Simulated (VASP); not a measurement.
# VO2 (P4_2/mnm) in VASP: a series of runs

The runs below take VO2 through single point, with PBE, SVWN5.

Program: VASP 6.6.1. These are calculated values, not measurements. Logs are shortened: lines on timing, memory, paths and dates and some standing lists are left out, and cuts for length are marked.

## 1. The cell of the first run

Symmetry: P4_2/mnm, No. 136, tetragonal system. The conventional cell has a = 4.507 Å, b = 4.507 Å, c = 3.044 Å, α = 90.00°, β = 90.00°, γ = 90.00°. V (site symmetry mmm) has 6 O at 1.91 to 1.99 Å within 2.5 Å. O (site symmetry m2m) has 3 V at 1.91 to 1.99 Å and 1 O at 2.55 Å within 2.6 Å.

## 2. Single point, PBE, collinear spin, ferromagnetic start

The input, INCAR:

```
PREC = Accurate
ENCUT = 600
EDIFF = 1E-6
ISMEAR = -1
SIGMA = 0.05
LREAL = F
LASPH = T
NELM = 200
ALGO = Normal
ISIF = 2
LWAVE = F
LCHARG = F
ISPIN = 2
MAGMOM = 2 2 0 0 0 0
LORBIT = 11
LMAXMIX = 4
GGA = PE
NBANDS = 38
GGA_COMPAT = F
```

The input, KPOINTS:

```
regular mesh
0
Gamma
  4 4 6
```

The input, POSCAR:

```
VO2
1.0
    4.5072020454      0.0000000000      0.0000000000
    0.0000000000      4.5072020454      0.0000000000
    0.0000000000      0.0000000000      3.0444500000
V O
2 4
Direct
    0.5000000000      0.5000000000      0.5000000000
    0.0000000000      0.0000000000      0.0000000000
    0.2003580000      0.7996420000      0.5000000000
    0.7996420000      0.2003580000      0.5000000000
    0.7003580000      0.7003580000      0.0000000000
    0.2996420000      0.2996420000      0.0000000000
```

Potentials or basis: VASP PAW PBE potentials, release 64 (V_sv, O).

On the command line:

```sh
$ cat potpaw_PBE.64/V_sv/POTCAR potpaw_PBE.64/O/POTCAR > POTCAR
$ mpirun -np 1 vasp_std > vasp.out
```

OUTCAR:

```text
PREC = Accurate
   ENCUT = 600
   EDIFF = 1E-6
   ISMEAR = -1
   LREAL = F
   LASPH = T
   NELM = 200
   ISIF = 2
   ISPIN = 2
   LORBIT = 11
   GGA = PE

 ion  position               nearest neighbor table
   1  0.500  0.500  0.500-   3 1.91   4 1.91   5 1.99   6 1.99   5 1.99   6 1.99
   2  0.000  0.000  0.000-   5 1.91   6 1.91   3 1.99   4 1.99   3 1.99   4 1.99
   3  0.200  0.800  0.500-   1 1.91   2 1.99   2 1.99
   4  0.800  0.200  0.500-   1 1.91   2 1.99   2 1.99
   5  0.700  0.700  0.000-   2 1.91   1 1.99   1 1.99
   6  0.300  0.300  0.000-   2 1.91   1 1.99   1 1.99

  LATTYP: Found a simple tetragonal cell.
 ALAT       =     4.5072020454
 C/A-ratio  =     0.6754633960

  Lattice vectors:

 A1 = (   4.5072020454,   0.0000000000,   0.0000000000)
 A2 = (   0.0000000000,   4.5072020454,   0.0000000000)
 A3 = (   0.0000000000,   0.0000000000,   3.0444500000)

Analysis of symmetry for initial positions (statically):
=====================================================================
 Subroutine PRICEL returns:
 Original cell was already a primitive cell.

 Routine SETGRP: Setting up the symmetry group for a
 simple tetragonal supercell.

 Subroutine GETGRP returns: Found 16 space group operations
 (whereof  8 operations were pure point group operations)
 out of a pool of 16 trial point group operations.

The static configuration has the point symmetry D_2h.
 The point group associated with its full space group is D_4h.

Analysis of symmetry for dynamics (positions and initial velocities):
=====================================================================
 Subroutine PRICEL returns:
 Original cell was already a primitive cell.

 Routine SETGRP: Setting up the symmetry group for a
 simple tetragonal supercell.

 Subroutine GETGRP returns: Found 16 space group operations
 (whereof  8 operations were pure point group operations)
 out of a pool of 16 trial point group operations.

The dynamic configuration has the point symmetry D_2h.
 The point group associated with its full space group is D_4h.

Analysis of structural, dynamic, and magnetic symmetry:
=====================================================================
 Subroutine PRICEL returns:
 Original cell was already a primitive cell.

 Routine SETGRP: Setting up the symmetry group for a
 simple tetragonal supercell.

 Subroutine GETGRP returns: Found 16 space group operations
 (whereof  8 operations were pure point group operations)
 out of a pool of 16 trial point group operations.

The overall configuration has the point symmetry D_2h.
 The point group associated with its full space group is D_4h.

 Subroutine INISYM returns: Found 16 space group operations
 (whereof  8 operations are pure point group operations),
 and found     1 'primitive' translations

----------------------------------------------------------------------------------------

                                     Primitive cell

  volume of cell :      61.8476

  direct lattice vectors                    reciprocal lattice vectors
     4.507202045  0.000000000  0.000000000     0.221867134  0.000000000  0.000000000
     0.000000000  4.507202045  0.000000000     0.000000000  0.221867134  0.000000000
     0.000000000  0.000000000  3.044450000     0.000000000  0.000000000  0.328466554

  length of vectors
     4.507202045  4.507202045  3.044450000     0.221867134  0.221867134  0.328466554

  position of ions in fractional coordinates (direct lattice)
     0.500000000  0.500000000  0.500000000
     0.000000000  0.000000000  0.000000000
     0.200358000  0.799642000  0.500000000
     0.799642000  0.200358000  0.500000000
     0.700358000  0.700358000  0.000000000
     0.299642000  0.299642000  0.000000000

  ion indices of the primitive-cell ions
   primitive index   ion index
                 1           1
                 2           2
                 3           3
                 4           4
                 5           5
                 6           6

----------------------------------------------------------------------------------------

 KPOINTS: regular mesh

Automatic generation of k-mesh.
 Grid dimensions read from file:
 generate k-points for:    4    4    6

 Generating k-lattice:

  Cartesian coordinates                     Fractional coordinates (reciprocal lattice)
     0.055466783  0.000000000  0.000000000     0.250000000  0.000000000  0.000000000
     0.000000000  0.055466783  0.000000000     0.000000000  0.250000000  0.000000000
     0.000000000  0.000000000  0.054744426     0.000000000  0.000000000  0.166666667

  Length of vectors
     0.055466783  0.055466783  0.054744426

  Shift w.r.t. Gamma in fractional coordinates (k-lattice)
     0.000000000  0.000000000  0.000000000

 Subroutine IBZKPT returns following result:
 ===========================================

 Found     24 irreducible k-points:

 Following reciprocal coordinates:
            Coordinates               Weight
  0.000000  0.000000  0.000000      1.000000
  0.250000  0.000000  0.000000      4.000000
  0.500000  0.000000  0.000000      2.000000
  0.250000  0.250000  0.000000      4.000000
  0.500000  0.250000  0.000000      4.000000
  0.500000  0.500000  0.000000      1.000000
[... 16 lines left out ...]
  0.500000  0.250000  0.500000      4.000000
  0.500000  0.500000  0.500000      1.000000
   k-points           NKPTS =     24   k-points in BZ     NKDIM =     24   number of bands    NBANDS=     38
   number of dos      NEDOS =    301   number of ions     NIONS =      6
   total plane-waves  NPLWV =  31104
   dimension x,y,z NGX =    36 NGY =   36 NGZ =   24
   dimension x,y,z NGXF=    72 NGYF=   72 NGZF=   48
   ions per type =               2   4
   NGX,Y,Z   is equivalent  to a cutoff of  13.28, 13.28, 13.11 a.u.
   NGXF,Y,Z  is equivalent  to a cutoff of  26.56, 26.56, 26.21 a.u.
 SYSTEM =  unknown system
   PREC   = accura    normal or accurate (medium, high low for compatibility)
   ISTART =      0    job   : 0-new  1-cont  2-samecut
   ICHARG =      2    charge: 1-file 2-atom 10-const
   ISPIN  =      2    spin polarized calculation?
   LNONCOLLINEAR =      F non collinear calculations
   LSORBIT =      F    spin-orbit coupling
   LASPH  =      T    aspherical Exc in radial PAW
   ENCUT  =  600.0 eV  44.10 Ry    6.64 a.u.   9.00  9.00  6.08*2*pi/ulx,y,z
   NELM   =    200;   NELMIN=  2; NELMDL= -5     # of ELM steps
   EDIFF  = 0.1E-05   stopping-criterion for ELM
   LREAL  =      F    real-space projection
   EDIFFG = 0.1E-04   stopping-criterion for IOM
   NSW    =      0    number of steps for IOM
   IBRION =     -1    ionic relax: 0-MD 1-quasi-New 2-CG
   NFREE  =      0    steps in history (QN), initial steepest desc. (CG)
   ISIF   =      2    stress and relaxation
   ISYM   =      2    0-nonsym 1-usesym 2-fastsym
   POTIM  = 0.5000    time-step for ionic-motion
   TEBEG  =    0.0;   TEEND  =   0.0 temperature during run
   PSTRESS=    0.0 pullay stress
   NELECT =      50.0000    total number of electrons
   NUPDOWN=      -1.0000    fix difference up-down
   EMIN   =  10.00;   EMAX   =-10.00  energy-range for DOS
   EFERMI =   0.00;   METHOD = LEGACY
   ISMEAR =    -1;   SIGMA  =   0.05  broadening in eV -4-tet -1-fermi 0-gaus
   EFERMI_NEDOS =   21; number of points for ismear=-14 and -15
   IALGO  =     38    algorithm
   IMIX   =      4    mixing-type and parameters
     AMIX     =   0.40;   BMIX     =  1.00
     AMIX_MAG =   1.60;   BMIX_MAG =  1.00
  volume/ion in A,a.u.               =      10.31        69.56
  Fermi-wavevector in a.u.,A,eV,Ry     =   1.525073  2.881969 31.645064  2.325847
  Thomas-Fermi vector in A             =   2.633293
   LORBIT       =     11    0 simple, 1 ext, 2 COOP (PROOUT), +10 PAW based schemes
   GGA     = PE    functional components
   LHFCALC =     F    Hartree Fock is set to
   AEXX    =    0.0000 exact exchange contribution
   IVDW    =     0    specifies the selected vdW correction
   LEPSILON=     F    determine dielectric tensor
   LRPA    =     F    only Hartree local field effects (RPA)
 spin polarized calculation
  energy-cutoff  :      600.00
  volume of cell :       61.85
 maximum number of plane-waves:      2092
   NGX = 19   NGY = 19   NGZ = 13

 number of electron      49.9999994 magnetization       1.9999034

 Free energy of the ion-electron system (eV)
  ---------------------------------------------------
  ext. energy  EPLUGINS =         0.00000000
  ---------------------------------------------------
  free energy    TOTEN  =       -51.69799789 eV

  energy without entropy =      -51.65126441  energy(sigma->0) =      -51.67463115

 E-fermi :   5.6413     XC(G=0): -11.5393

 val. band max:        5.6351053201   @ k =   0.5000   0.5000   0.1667
 cond. band min:       5.6483231974   @ k =   0.2500   0.2500   0.1667
 fundamental gap:      0.0132178773
 Fermi energy:         5.6413169566

 spin component 1

 k-point     1 :       0.0000    0.0000    0.0000
  band No.  band energies     occupation
      1     -60.3673      1.00000
      2     -60.3588      1.00000
      3     -34.1901      1.00000
      4     -34.1901      1.00000
      5     -34.1352      1.00000
      6     -34.1146      1.00000
[... 29 lines left out ...]
     36      15.5928      0.00000
     37      15.5928      0.00000

 k-point     2 :       0.2500    0.0000    0.0000
  band No.  band energies     occupation
      1     -60.3660      1.00000
      2     -60.3600      1.00000
      3     -34.1819      1.00000
      4     -34.1813      1.00000
      5     -34.1322      1.00000
      6     -34.1176      1.00000
[... 29 lines left out ...]
     36      15.5380      0.00000
     37      16.1138      0.00000
[... 838 lines left out ...]
     36      16.6219      0.00000
     37      18.1287      0.00000

 k-point    24 :       0.5000    0.5000    0.5000
  band No.  band energies     occupation
      1     -60.3490      1.00000
      2     -60.3490      1.00000
      3     -34.3013      1.00000
      4     -34.3013      1.00000
      5     -34.1570      1.00000
      6     -34.1570      1.00000
[... 29 lines left out ...]
     36      16.2729      0.00000
     37      18.2636      0.00000
 Fermi energy:         5.6413169566

 spin component 2

 k-point     1 :       0.0000    0.0000    0.0000
  band No.  band energies     occupation
      1     -59.2185      1.00000
      2     -59.2094      1.00000
      3     -33.1581      1.00000
      4     -33.1581      1.00000
      5     -32.9754      1.00000
      6     -32.9529      1.00000
[... 29 lines left out ...]
     36      15.9065      0.00000
     37      15.9065      0.00000

 k-point     2 :       0.2500    0.0000    0.0000
  band No.  band energies     occupation
      1     -59.2171      1.00000
      2     -59.2107      1.00000
      3     -33.1552      1.00000
      4     -33.1550      1.00000
      5     -32.9721      1.00000
      6     -32.9562      1.00000
[... 29 lines left out ...]
     36      15.7885      0.00000
     37      16.4398      0.00000
[... 838 lines left out ...]
     36      16.7294      0.00000
     37      18.2972      0.00000

 k-point    24 :       0.5000    0.5000    0.5000
  band No.  band energies     occupation
      1     -59.1992      1.00000
      2     -59.1992      1.00000
      3     -33.1545      1.00000
      4     -33.1545      1.00000
      5     -33.1388      1.00000
      6     -33.1388      1.00000
[... 29 lines left out ...]
     36      16.3629      0.00000
     37      18.6010      0.00000
 [bands above 37 left out]

------------------------ aborting loop because EDIFF is reached ----------------------------------------

  FORCE on cell =-STRESS in cart. coord.  units (eV):
  Direction    XX          YY          ZZ          XY          YZ          ZX
  --------------------------------------------------------------------------------------
  -------------------------------------------------------------------------------------
  Total       -1.0393789     -1.0393789     -7.6374016     -0.0000000      0.0000000      0.0000000
  in kB      -26.9253630    -26.9253630   -197.8487504     -0.0000000      0.0000000      0.0000000
  external PRESSURE =     -83.8998254 kB  Pullay stress =       0.0000000 kB

 VOLUME and BASIS-vectors are now :
 -----------------------------------------------------------------------------
  energy-cutoff  :      600.00
  volume of cell :       61.85
      direct lattice vectors                 reciprocal lattice vectors
     4.507202045  0.000000000  0.000000000     0.221867134  0.000000000  0.000000000
     0.000000000  4.507202045  0.000000000     0.000000000  0.221867134  0.000000000
     0.000000000  0.000000000  3.044450000     0.000000000  0.000000000  0.328466554

 POSITION                                       TOTAL-FORCE (eV/Angst)
 -----------------------------------------------------------------------------------
      2.25360      2.25360      1.52222         0.000000     -0.000000      0.000000
      0.00000      0.00000      0.00000         0.000000     -0.000000      0.000000
      0.90305      3.60415      1.52222        -0.158700      0.158700      0.000000
      3.60415      0.90305      1.52222         0.158700     -0.158700      0.000000
      3.15666      3.15666      0.00000        -0.158700     -0.158700      0.000000
      1.35055      1.35055      0.00000         0.158700      0.158700      0.000000
 -----------------------------------------------------------------------------------
    total drift:                                0.000000      0.000000      0.000000

  FREE ENERGIE OF THE ION-ELECTRON SYSTEM (eV)
  ---------------------------------------------------
  free  energy   TOTEN  =       -51.6979978887 eV

  energy  without entropy=      -51.6512644090  energy(sigma->0) =      -51.67463115

 total charge

# of ion       s       p       d       tot
------------------------------------------
    1        2.266   6.297   2.831  11.395
    2        2.266   6.297   2.831  11.395
    3        1.567   3.455   0.000   5.022
    4        1.567   3.455   0.000   5.022
    5        1.567   3.455   0.000   5.022
    6        1.567   3.455   0.000   5.022
--------------------------------------------------
tot         10.802  26.414   5.663  42.879

 magnetization (x)

# of ion       s       p       d       tot
------------------------------------------
    1        0.015   0.012   1.059   1.086
    2        0.015   0.012   1.059   1.086
    3       -0.002  -0.067   0.000  -0.069
    4       -0.002  -0.067   0.000  -0.069
    5       -0.002  -0.067   0.000  -0.069
    6       -0.002  -0.067   0.000  -0.069
--------------------------------------------------
tot          0.022  -0.246   2.118   1.894
```

It took 95 s on 1 thread of Intel Xeon Platinum 8375C at 2.90GHz (Ice Lake), shared host; peak memory 0.26 GiB.

Results:

- Free energy: -51.6980 eV
- Pressure: -8.4 GPa
- Largest force: 0.224 eV/Å
- Band gap on the k mesh: zero (filled and empty bands overlap)
- Net moment: 2.00 μB per cell
- Site moments: V +1.09; O -0.07 μB
- Valence electrons inside the program's atomic spheres: V 11.39; O 5.02

Forces in eV/Å, atoms in the order of the input:
```
V    0.000  0.000  0.000
V    0.000  0.000  0.000
O   -0.159  0.159  0.000
O    0.159 -0.159  0.000
O   -0.159 -0.159  0.000
O    0.159  0.159  0.000
```

Stress tensor (GPa, compression positive):
```
 -2.69   0.00   0.00
  0.00  -2.69   0.00
  0.00   0.00 -19.78
```

Levels at points of the mesh, in eV from the Fermi level:
Spin up:
| k point | band 22 | band 23 | band 24 | band 25 | band 26 | band 27 | band 28 | band 29 | band 30 | band 31 |
| --- | --- | --- | --- | --- | --- | --- | --- | --- | --- | --- |
| (0.00, 0.00, 0.00) | -1.55 | -1.55 | -1.04 | -0.80 | -0.50 | -0.34 | -0.33 | -0.33 | 1.84 | 1.89 |
| (0.50, 0.00, 0.00) | -3.31 | -1.80 | -1.80 | -0.16 | -0.16 | 0.39 | 0.39 | 0.93 | 0.93 | 3.46 |
| (0.50, 0.50, 0.00) | -2.77 | -2.37 | -2.37 | -0.74 | -0.74 | -0.30 | -0.30 | 1.33 | 1.33 | 3.26 |
| (0.00, 0.00, 0.50) | -3.85 | -2.63 | -2.63 | 0.04 | 0.04 | 0.69 | 0.69 | 1.17 | 1.17 | 2.97 |
| (0.50, 0.00, 0.50) | -3.34 | -2.12 | -2.12 | -0.58 | -0.58 | 0.05 | 0.05 | 1.41 | 1.41 | 2.07 |
| (0.50, 0.50, 0.50) | -2.69 | -1.75 | -1.75 | 0.06 | 0.06 | 0.36 | 0.36 | 0.57 | 0.57 | 2.96 |
Spin down:
| k point | band 21 | band 22 | band 23 | band 24 | band 25 | band 26 | band 27 | band 28 |
| --- | --- | --- | --- | --- | --- | --- | --- | --- |
| (0.00, 0.00, 0.00) | -2.07 | -1.67 | -1.67 | -1.22 | 0.65 | 0.77 | 0.78 | 0.85 |
| (0.50, 0.00, 0.00) | -3.22 | -3.22 | -1.95 | -1.95 | 1.20 | 1.20 | 1.49 | 1.49 |
| (0.50, 0.50, 0.00) | -2.84 | -2.84 | -2.44 | -2.44 | 0.64 | 0.64 | 0.88 | 0.88 |
| (0.00, 0.00, 0.50) | -3.77 | -3.77 | -2.66 | -2.66 | 1.52 | 1.52 | 1.59 | 1.59 |
| (0.50, 0.00, 0.50) | -3.20 | -3.20 | -2.27 | -2.27 | 0.53 | 0.53 | 1.56 | 1.56 |
| (0.50, 0.50, 0.50) | -2.62 | -2.62 | -1.84 | -1.84 | 1.23 | 1.23 | 1.58 | 1.58 |

Caveat: the stress differs along the axes, from -20 to -3 GPa; semilocal functionals often make such compounds metallic where correlation or magnetic order opens a gap, which also shifts bond lengths.

(Continued in part 2 of 2.)
